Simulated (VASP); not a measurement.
A run of VASP 6.6.1 is set up as follows.

INCAR

```
PREC     = Accurate       # precision mode
ENCUT    = 520            # plane-wave cutoff, eV
EDIFF    = 1E-6           # SCF threshold, eV
ISMEAR   = -1             # smearing method
SIGMA    = 0.05           # smearing width, eV
LREAL    = False          # projectors in reciprocal space
LASPH    = True           # aspherical terms in the spheres
NELM     = 80             # most SCF steps
ALGO     = Normal         # electronic algorithm
ISIF     = 2              # what is computed and relaxed
LWAVE    = False          # write WAVECAR
LCHARG   = False          # write CHGCAR
GGA      = CA             # functional
NBANDS   = 33             # bands
```

Contents of KPOINTS:

```
Automatic mesh
0
Gamma
  4 4 4
```

POSCAR

```
Ti3Sn
1.0
    4.1569290000      0.0000000000      0.0000000000
    0.0000000000      4.1569290000      0.0000000000
    0.0000000000      0.0000000000      4.1569290000
Ti Sn
3 1
Direct
    0.4954312868      0.5016571720      0.0121550672
    0.4969022798     -0.0110709922      0.5147565562
    0.0033772898      0.5051591547      0.5128724357
   -0.0043611122     -0.0065316690      0.0170012003
```

Potentials or basis: VASP PAW LDA potentials, release 64 (Ti_sv, Sn_d).

Launch:

```console
$ cat potpaw_LDA.64/Ti_sv/POTCAR potpaw_LDA.64/Sn_d/POTCAR > POTCAR
$ mpirun -np 1 vasp_std > vasp.out
```

What does it give for the largest force?

0.313 eV/Å.

Estimate the pressure.

-7.4 GPa.

Predict the band gap on the k mesh.

zero (bands 25 and 26 overlap by 0.80 eV).

Stress tensor (GPa, compression positive):
```
-7.45  0.02  0.01
 0.02 -7.40 -0.05
 0.01 -0.05 -7.44
```

Caveat: the k points lie up to 0.38 Å⁻¹ apart, too coarse for converged energies and pressures of a metal; spin-orbit coupling is left out, which moves the levels of the heavy elements.

The LDA single point behind this (4 atoms in its input) took 96 s of wall time on one MPI rank of Intel Xeon 8259CL. The host was shared with other jobs.
